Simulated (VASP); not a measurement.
# Ti3AlB3 (P3m1) in VASP: single point with PBE

Aim: the single point of Ti3AlB3 with PBE.

Program: VASP 6.6.1. These are calculated values, not measurements. Logs are shortened: lines on timing, memory, paths and dates and some standing lists are left out, and cuts for length are marked.

## (1) The cell of the first run

It takes space group P3m1 (No. 156, trigonal). The conventional cell has a = 3.084 Å, b = 3.084 Å, c = 10.303 Å, α = 90.00°, β = 90.00°, γ = 120.00°. Within 2.9 Å of Ti (site symmetry 3m) lie 9 B at 2.22 to 2.42 Å. Within 2.8 Å of Ti (site symmetry 3m) lie 3 B at 2.14 Å. Ti (site symmetry 3m) has 6 B at 2.35 to 2.36 Å and 3 Al at 2.88 Å and 7 Ti at 3.08 to 3.17 Å within 3.2 Å. Al (site symmetry 3m) has 6 Ti at 2.88 to 2.95 Å and 6 Al at 3.08 Å and 2 B at 3.54 to 3.80 Å within 3.9 Å. B (site symmetry 3m) has 6 Ti at 2.14 to 2.22 Å within 2.8 Å. B (site symmetry 3m) has 3 B at 1.78 Å and 6 Ti at 2.36 to 2.41 Å within 2.5 Å. Within 2.5 Å of B (site symmetry 3m) lie 3 B at 1.78 Å and 6 Ti at 2.35 to 2.42 Å.

## (2) Single point, PBE

INCAR

```
ALGO = Normal
EDIFF = 1E-6
ENCUT = 500
GGA = PE
GGA_COMPAT = F
ISIF = 2
ISMEAR = 0
LASPH = T
LCHARG = T
LELF = T
LREAL = F
LVHAR = T
LWAVE = F
NBANDS = 33
NELM = 120
PREC = Accurate
SIGMA = 0.1
```

KPOINTS

```
k-points
0
Gamma
  6 6 2
```

POSCAR

```
Ti3AlB3
1.0
    3.0844950773      0.0000000000      0.0000000000
   -1.5422475386      2.6712510948      0.0000000000
    0.0000000000      0.0000000000     10.3031076516
Ti Al B
3 1 3
Direct
    0.3333333333      0.6666666667      0.3139680410
    0.6666666667      0.3333333333      0.5584476438
    0.3333333333      0.6666666667      0.0059209528
    0.0000000000      0.0000000000      0.7862234969
    0.0000000000      0.0000000000      0.4424286162
    0.6666666667      0.3333333333      0.1557621428
    0.0000000000      0.0000000000      0.1552491066
```

Potentials or basis: VASP PAW PBE potentials, release 64 (Ti_sv, Al, B).

The run is started by

```
> cat potpaw_PBE.64/Ti_sv/POTCAR potpaw_PBE.64/Al/POTCAR potpaw_PBE.64/B/POTCAR > POTCAR
> mpirun -np 1 vasp_std > vasp.out
```

OUTCAR:

```text
EDIFF = 1E-6
   ENCUT = 500
   GGA = PE
   ISIF = 2
   ISMEAR = 0
   LASPH = T
   LREAL = F
   NELM = 120
   PREC = Accurate

 ion  position               nearest neighbor table
   1  0.333  0.667  0.314-   5 2.22   5 2.22   5 2.22   6 2.41   6 2.41   6 2.41   7 2.42   7 2.42
                             7 2.42
   2  0.667  0.333  0.558-   5 2.14   5 2.14   5 2.14   4 2.95   4 2.95   4 2.95
   3  0.333  0.667  0.006-   7 2.35   7 2.35   7 2.35   6 2.36   6 2.36   6 2.36   4 2.88   4 2.88
                             4 2.88
   4  0.000  0.000  0.786-   3 2.88   3 2.88   3 2.88   2 2.95   2 2.95   2 2.95
   5  0.000  0.000  0.442-   2 2.14   2 2.14   2 2.14   1 2.22   1 2.22   1 2.22
   6  0.667  0.333  0.156-   7 1.78   7 1.78   7 1.78   3 2.36   3 2.36   3 2.36   1 2.41   1 2.41
                             1 2.41
   7  0.000  0.000  0.155-   6 1.78   6 1.78   6 1.78   3 2.35   3 2.35   3 2.35   1 2.42   1 2.42
                             1 2.42

  LATTYP: Found a hexagonal cell.
 ALAT       =     3.0844950773
 C/A-ratio  =     3.3402898670

  Lattice vectors:

 A1 = (   3.0844950773,   0.0000000000,   0.0000000000)
 A2 = (  -1.5422475386,   2.6712510948,   0.0000000000)
 A3 = (   0.0000000000,   0.0000000000,  10.3031076516)

Analysis of symmetry for initial positions (statically):
=====================================================================
 Subroutine PRICEL returns:
 Original cell was already a primitive cell.

 Routine SETGRP: Setting up the symmetry group for a
 hexagonal supercell.

 Subroutine GETGRP returns: Found  6 space group operations
 (whereof  6 operations were pure point group operations)
 out of a pool of 24 trial point group operations.

The static configuration has the point symmetry C_3v.

Analysis of symmetry for dynamics (positions and initial velocities):
=====================================================================
 Subroutine PRICEL returns:
 Original cell was already a primitive cell.

 Routine SETGRP: Setting up the symmetry group for a
 hexagonal supercell.

 Subroutine GETGRP returns: Found  6 space group operations
 (whereof  6 operations were pure point group operations)
 out of a pool of 24 trial point group operations.

The dynamic configuration has the point symmetry C_3v.

 Subroutine INISYM returns: Found  6 space group operations
 (whereof  6 operations are pure point group operations),
 and found     1 'primitive' translations

----------------------------------------------------------------------------------------

                                     Primitive cell

  volume of cell :      84.8921

  direct lattice vectors                    reciprocal lattice vectors
     3.084495077  0.000000000  0.000000000     0.324202171  0.187178211  0.000000000
    -1.542247539  2.671251095  0.000000000     0.000000000  0.374356421  0.000000000
     0.000000000  0.000000000 10.303107652     0.000000000  0.000000000  0.097058095

  length of vectors
     3.084495077  3.084495077 10.303107652     0.374356421  0.374356421  0.097058095

  position of ions in fractional coordinates (direct lattice)
     0.333333333  0.666666667  0.313968041
     0.666666667  0.333333333  0.558447644
     0.333333333  0.666666667  0.005920953
     0.000000000  0.000000000  0.786223497
     0.000000000  0.000000000  0.442428616
     0.666666667  0.333333333  0.155762143
     0.000000000  0.000000000  0.155249107

  ion indices of the primitive-cell ions
   primitive index   ion index
                 1           1
                 2           2
                 3           3
                 4           4
                 5           5
                 6           6
                 7           7

----------------------------------------------------------------------------------------

 KPOINTS: k-points

Automatic generation of k-mesh.
 Grid dimensions read from file:
 generate k-points for:    6    6    2

 Generating k-lattice:

  Cartesian coordinates                     Fractional coordinates (reciprocal lattice)
     0.054033695  0.031196368  0.000000000     0.166666667  0.000000000  0.000000000
     0.000000000  0.062392737  0.000000000     0.000000000  0.166666667  0.000000000
     0.000000000  0.000000000  0.048529047     0.000000000  0.000000000  0.500000000

  Length of vectors
     0.062392737  0.062392737  0.048529047

  Shift w.r.t. Gamma in fractional coordinates (k-lattice)
     0.000000000  0.000000000  0.000000000

 Subroutine IBZKPT returns following result:
 ===========================================

 Found     14 irreducible k-points:

 Following reciprocal coordinates:
            Coordinates               Weight
  0.000000  0.000000  0.000000      1.000000
  0.166667  0.000000  0.000000      6.000000
  0.333333  0.000000  0.000000      6.000000
  0.500000 -0.000000  0.000000      3.000000
  0.166667  0.166667  0.000000      6.000000
  0.333333  0.166667  0.000000     12.000000
  0.333333  0.333333  0.000000      2.000000
  0.000000  0.000000  0.500000      1.000000
  0.166667  0.000000  0.500000      6.000000
  0.333333  0.000000  0.500000      6.000000
  0.500000 -0.000000  0.500000      3.000000
  0.166667  0.166667  0.500000      6.000000
  0.333333  0.166667  0.500000     12.000000
  0.333333  0.333333  0.500000      2.000000
   k-points           NKPTS =     14   k-points in BZ     NKDIM =     14   number of bands    NBANDS=     33
   number of dos      NEDOS =    301   number of ions     NIONS =      7
   total plane-waves  NPLWV =  46080
   dimension x,y,z NGX =    24 NGY =   24 NGZ =   80
   dimension x,y,z NGXF=    48 NGYF=   48 NGZF=  160
   ions per type =               3   1   3
   NGX,Y,Z   is equivalent  to a cutoff of  12.94, 12.94, 12.91 a.u.
   NGXF,Y,Z  is equivalent  to a cutoff of  25.87, 25.87, 25.82 a.u.
 SYSTEM =  unknown system
   PREC   = accura    normal or accurate (medium, high low for compatibility)
   ISTART =      0    job   : 0-new  1-cont  2-samecut
   ICHARG =      2    charge: 1-file 2-atom 10-const
   ISPIN  =      1    spin polarized calculation?
   LNONCOLLINEAR =      F non collinear calculations
   LSORBIT =      F    spin-orbit coupling
   LASPH  =      T    aspherical Exc in radial PAW
   ENCUT  =  500.0 eV  36.75 Ry    6.06 a.u.   5.62  5.62 18.78*2*pi/ulx,y,z
   NELM   =    120;   NELMIN=  2; NELMDL= -5     # of ELM steps
   EDIFF  = 0.1E-05   stopping-criterion for ELM
   LREAL  =      F    real-space projection
   EDIFFG = 0.1E-04   stopping-criterion for IOM
   NSW    =      0    number of steps for IOM
   IBRION =     -1    ionic relax: 0-MD 1-quasi-New 2-CG
   NFREE  =      0    steps in history (QN), initial steepest desc. (CG)
   ISIF   =      2    stress and relaxation
   ISYM   =      2    0-nonsym 1-usesym 2-fastsym
   POTIM  = 0.5000    time-step for ionic-motion
   TEBEG  =    0.0;   TEEND  =   0.0 temperature during run
   PSTRESS=    0.0 pullay stress
   NELECT =      48.0000    total number of electrons
   NUPDOWN=      -1.0000    fix difference up-down
   EMIN   =  10.00;   EMAX   =-10.00  energy-range for DOS
   EFERMI =   0.00;   METHOD = LEGACY
   ISMEAR =     0;   SIGMA  =   0.10  broadening in eV -4-tet -1-fermi 0-gaus
   EFERMI_NEDOS =   21; number of points for ismear=-14 and -15
   IALGO  =     38    algorithm
   IMIX   =      4    mixing-type and parameters
     AMIX     =   0.40;   BMIX     =  1.00
     AMIX_MAG =   1.60;   BMIX_MAG =  1.00
  volume/ion in A,a.u.               =      12.13        81.84
  Fermi-wavevector in a.u.,A,eV,Ry     =   1.353733  2.558184 24.933929  1.832592
  Thomas-Fermi vector in A             =   2.480963
   LORBIT       =      0    0 simple, 1 ext, 2 COOP (PROOUT), +10 PAW based schemes
   GGA     = PE    functional components
   LHFCALC =     F    Hartree Fock is set to
   AEXX    =    0.0000 exact exchange contribution
   IVDW    =     0    specifies the selected vdW correction
   LEPSILON=     F    determine dielectric tensor
   LRPA    =     F    only Hartree local field effects (RPA)
 non-spin polarized calculation
 Gauss-broadening in eV      SIGMA  =   0.10
  energy-cutoff  :      500.00
  volume of cell :       84.89
 maximum number of plane-waves:      2182
 NGX is ok and might be reduce to    24

 number of electron      47.9999992 magnetization

 Free energy of the ion-electron system (eV)
  ---------------------------------------------------
  ext. energy  EPLUGINS =         0.00000000
  ---------------------------------------------------
  free energy    TOTEN  =       -51.65560077 eV

  energy without entropy =      -51.63227826  energy(sigma->0) =      -51.64393951

 E-fermi :   8.0148     XC(G=0): -11.5913

 val. band max:        7.9856327139   @ k =   0.3333   0.0000   0.5000
 cond. band min:       8.0190033542   @ k =   0.3333   0.0000   0.0000
 fundamental gap:      0.0333706402
 Fermi energy:         8.0147789877

 k-point     1 :       0.0000    0.0000    0.0000
  band No.  band energies     occupation
      1     -48.7536      2.00000
      2     -48.2606      2.00000
      3     -48.1450      2.00000
      4     -25.1516      2.00000
      5     -24.8127      2.00000
      6     -24.8127      2.00000
[... 25 lines left out ...]
     32      10.4166      0.00000
     33      11.0815      0.00000

 k-point     2 :       0.1667    0.0000    0.0000
  band No.  band energies     occupation
      1     -48.7433      2.00000
      2     -48.2495      2.00000
      3     -48.1346      2.00000
      4     -25.1373      2.00000
      5     -24.8922      2.00000
      6     -24.8311      2.00000
[... 25 lines left out ...]
     32      10.9121      0.00000
     33      11.4085      0.00000
[... 394 lines left out ...]
     32      11.5273      0.00000
     33      11.6979      0.00000

 k-point    14 :       0.3333    0.3333    0.5000
  band No.  band energies     occupation
      1     -48.7070      2.00000
      2     -48.2105      2.00000
      3     -48.0982      2.00000
      4     -25.0858      2.00000
      5     -25.0318      2.00000
      6     -25.0302      2.00000
[... 25 lines left out ...]
     32      11.2510      0.00000
     33      11.3820      0.00000

------------------------ aborting loop because EDIFF is reached ----------------------------------------

  FORCE on cell =-STRESS in cart. coord.  units (eV):
  Direction    XX          YY          ZZ          XY          YZ          ZX
  --------------------------------------------------------------------------------------
  -------------------------------------------------------------------------------------
  Total        0.0108789      0.0108789      0.1229554      0.0000000      0.0000000     -0.0000000
  in kB        0.2053189      0.2053189      2.3205517      0.0000000      0.0000000     -0.0000000
  external PRESSURE =       0.9103965 kB  Pullay stress =       0.0000000 kB

 VOLUME and BASIS-vectors are now :
 -----------------------------------------------------------------------------
  energy-cutoff  :      500.00
  volume of cell :       84.89
      direct lattice vectors                 reciprocal lattice vectors
     3.084495077  0.000000000  0.000000000     0.324202171  0.187178211  0.000000000
    -1.542247539  2.671251095  0.000000000     0.000000000  0.374356421  0.000000000
     0.000000000  0.000000000 10.303107652     0.000000000  0.000000000  0.097058095

 POSITION                                       TOTAL-FORCE (eV/Angst)
 -----------------------------------------------------------------------------------
     -0.00000      1.78083      3.23485         0.000000      0.000000     -0.035527
      1.54225      0.89042      5.75375         0.000000     -0.000000      0.005416
     -0.00000      1.78083      0.06100        -0.000000      0.000000     -0.026161
      0.00000      0.00000      8.10055        -0.000000      0.000000      0.000052
      0.00000      0.00000      4.55839        -0.000000      0.000000      0.018518
      1.54225      0.89042      1.60483         0.000000      0.000000      0.016648
      0.00000      0.00000      1.59955        -0.000000      0.000000      0.021054
 -----------------------------------------------------------------------------------
    total drift:                                0.000000     -0.000000     -0.000514

  FREE ENERGIE OF THE ION-ELECTRON SYSTEM (eV)
  ---------------------------------------------------
  free  energy   TOTEN  =       -51.6556007692 eV

  energy  without entropy=      -51.6322782585  energy(sigma->0) =      -51.64393951
```

Run time: 50 s. Hardware: 1 thread of Intel Xeon 8481C, shared host; peak memory 0.21 GiB.

What came out:

```
Free energy            : -51.6556 eV
Pressure               : 0.1 GPa
Largest force          : 0.036 eV/Å
Band gap on the k mesh : zero (bands 24 and 25 overlap by 1.16 eV)
```

Forces in eV/Å, atoms in the order of the input:
```
Ti   0.000  0.000 -0.036
Ti   0.000  0.000  0.005
Ti   0.000  0.000 -0.026
Al   0.000  0.000  0.000
B    0.000  0.000  0.019
B    0.000  0.000  0.017
B    0.000  0.000  0.021
```

Stress tensor (GPa, compression positive):
```
0.02 0.00 0.00
0.00 0.02 0.00
0.00 0.00 0.23
```

Levels at points of the mesh, in eV from the Fermi level:
```csv
k point,band 21,band 22,band 23,band 24,band 25,band 26,band 27,band 28
"(0.00, 0.00, 0.00)",-0.35,-0.35,-0.35,0.83,0.83,1.12,1.12,1.64
"(0.50, 0.00, 0.00)",-2.16,-1.72,-1.19,-0.44,-0.19,1.17,2.02,2.70
"(0.00, 0.00, 0.50)",-0.35,-0.35,-0.06,0.83,0.83,1.12,1.12,1.62
"(0.50, 0.00, 0.50)",-2.11,-1.61,-1.23,-0.42,-0.25,1.03,1.89,2.94
```

Caveat: the k points lie up to 0.39 Å⁻¹ apart, too coarse for converged energies and pressures of a metal.

The gap in the log of VASP goes by the Fermi energy; the results here count the filled bands.